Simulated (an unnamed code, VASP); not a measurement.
# One calculation of BaF2, two programs

POSCAR

```
BaF2
1.0
    0.0000000000      2.9681514028      2.9681514028
    2.9681514028      0.0000000000      2.9681514028
    2.9681514028      2.9681514028      0.0000000000
Ba F
1 2
Direct
    0.0000000000      0.0000000000      0.0000000000
    0.2500000000      0.2500000000      0.2500000000
    0.7500000000      0.7500000000      0.7500000000
```

Contents of INCAR.step1:

```
SYSTEM = BaF2
PREC     = Accurate       ! precision mode
ENCUT    = 1490           ! plane-wave cutoff, eV
ISMEAR   = 0              ! smearing method
SIGMA    = 0.02           ! smearing width, eV
LREAL    = .FALSE.        ! projectors in reciprocal space
LASPH    = .TRUE.         ! aspherical terms in the spheres
NELM     = 120            ! most SCF steps
NBANDS   = 19             ! bands
GGA      = PE             ! functional
ALGO     = Normal         ! electronic algorithm
EDIFF    = 1E-5           ! SCF threshold, eV
LWAVE    = .TRUE.         ! write WAVECAR
LCHARG   = .FALSE.        ! write CHGCAR
GGA_COMPAT= .FALSE.
```

The input INCAR.step2:

```
SYSTEM = BaF2
PREC     = Accurate       ! precision mode
ENCUT    = 1490           ! plane-wave cutoff, eV
EDIFF    = 1E-6           ! SCF threshold, eV
ISMEAR   = 0              ! smearing method
SIGMA    = 0.02           ! smearing width, eV
LREAL    = .FALSE.        ! projectors in reciprocal space
LASPH    = .TRUE.         ! aspherical terms in the spheres
NELM     = 120            ! most SCF steps
ALGO     = Normal         ! electronic algorithm
ISIF     = 2              ! what is computed and relaxed
LWAVE    = .FALSE.        ! write WAVECAR
LCHARG   = .FALSE.        ! write CHGCAR
METAGGA  = R2SCAN         ! meta-GGA
LMIXTAU  = .TRUE.       
NBANDS   = 19             ! bands
ISTART   = 1            
GGA_COMPAT= .FALSE.
```

KPOINTS

```
regular mesh
0
G
  6 6 6
  0 0 0
```

Input for the unnamed code:

```yaml
crystal:
  lattice:
    - [0.0, 2.9681514033, 2.9681514033]
    - [2.9681514033, 0.0, 2.9681514033]
    - [2.9681514033, 2.9681514033, 0.0]
  atoms:
    - { symbol: Ba, position: [0.0, 0.0, 0.0] }
    - { symbol: F, position: [0.25, 0.25, 0.25] }
    - { symbol: F, position: [0.75, 0.75, 0.75] }
basis:
  ecutwfc: 500
kpoints:
  mp_grid: { grid: [6, 6, 6] }
hamiltonian:
  xc: r2scan
scf:
  occupations: { method: gaussian, width: 0.02 }
output:
  forces: true
  stress: true
  eigenvalues: true
```

Alike in both runs: task single point; functional r2SCAN; k mesh 6 × 6 × 6; occupations gaussian, width 0.02 eV; no spin polarisation.

|  | VASP | unnamed code |
| --- | --- | --- |
| version | VASP 6.6.1 | unnamed code |
| potentials or method | VASP PAW PBE potentials, release 64 (Ba_sv, F_h) | scalar-relativistic, plane waves, PAW |
| plane-wave cutoff (eV) | 1490 | 500 |
| valence electrons in the cell | 24 | 24 |

|  | VASP | unnamed code | unnamed code less VASP |
| --- | --- | --- | --- |
| gap on the k mesh at the Fermi level (eV) | 7.90 | 7.97 | +0.075 |
| least direct gap on the mesh (eV) | 8.05 | 8.14 | +0.094 |
| pressure (GPa) | 12.3 | 10.6 | -1.72 |

VASP's potentials were made for PBE, not for r2SCAN.

Spin-orbit coupling is off throughout.

Time and hardware:

- unnamed code: 1.7 s of wall time on 2 threads of an Arm Neoverse V1, started by `dft run input.yaml --threads 2 --pin off --max-ram 5120MiB --backend cpu --events-out ev --progress --plain --runs-dir out`.

Each time is that of a single run on a host shared with other jobs, which can slow it. A run may also have computed things that aren't shown. The unnamed code was a development build. These times show the scale of the cost.
